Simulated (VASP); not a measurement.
Here is a VASP 6.6.1 calculation.

INCAR

```
PREC = Accurate ; ENCUT = 600
EDIFF = 1E-6 ; ISMEAR = 0
SIGMA = 0.05 ; LREAL = F
LASPH = T ; NELM = 100
ALGO = Normal ; ISIF = 4
LWAVE = F ; LCHARG = F
GGA = PS ; IBRION = 2
NSW = 60 ; EDIFFG = -0.01
```

Contents of KPOINTS:

```
regular mesh
0
Gamma
  8 8 8
```

The input POSCAR:

```
AcAg2Ge2
1.0
   -2.2232172342      2.2232172342      5.3515379851
    2.2232172342     -2.2232172342      5.3515379851
    2.2232172342      2.2232172342     -5.3515379851
Ac Ag Ge
1 2 2
Direct
    0.0000000000      0.0000000000      0.0000000000
    0.7500000000      0.2500000000      0.5000000000
    0.2500000000      0.7500000000      0.5000000000
    0.3834379004      0.3834379004      0.0000000000
    0.6165620996      0.6165620996      0.0000000000
```

Potentials or basis: VASP PAW PBE potentials, release 64 (Ac, Ag, Ge_d).

Launch:

```sh
$ cat potpaw_PBE.64/Ac/POTCAR potpaw_PBE.64/Ag/POTCAR potpaw_PBE.64/Ge_d/POTCAR > POTCAR
$ mpirun -np 1 vasp_std > vasp.out
```

Problem. Estimate the band gap on the k mesh.

Solution. Zero (an odd number of electrons rules out a gap without spin polarisation).

Final structure:
```
Ac Ag Ge
1.0
    -2.21492    2.21492    5.39170
     2.21492   -2.21492    5.39170
     2.21492    2.21492   -5.39170
Ac Ag Ge
1 2 2
Direct
  0.00000 0.00000 0.00000
  0.75000 0.25000 0.50000
  0.25000 0.75000 0.50000
  0.38403 0.38403 0.00000
  0.61597 0.61597 0.00000
```

Caveat: spin-orbit coupling is left out, which moves the levels of the heavy elements.

The PBEsol cell relaxation behind this (5 atoms in its input) took 11 min on one MPI rank of Intel Xeon 6975P-C (Granite Rapids). The host was shared, so the time is rough.
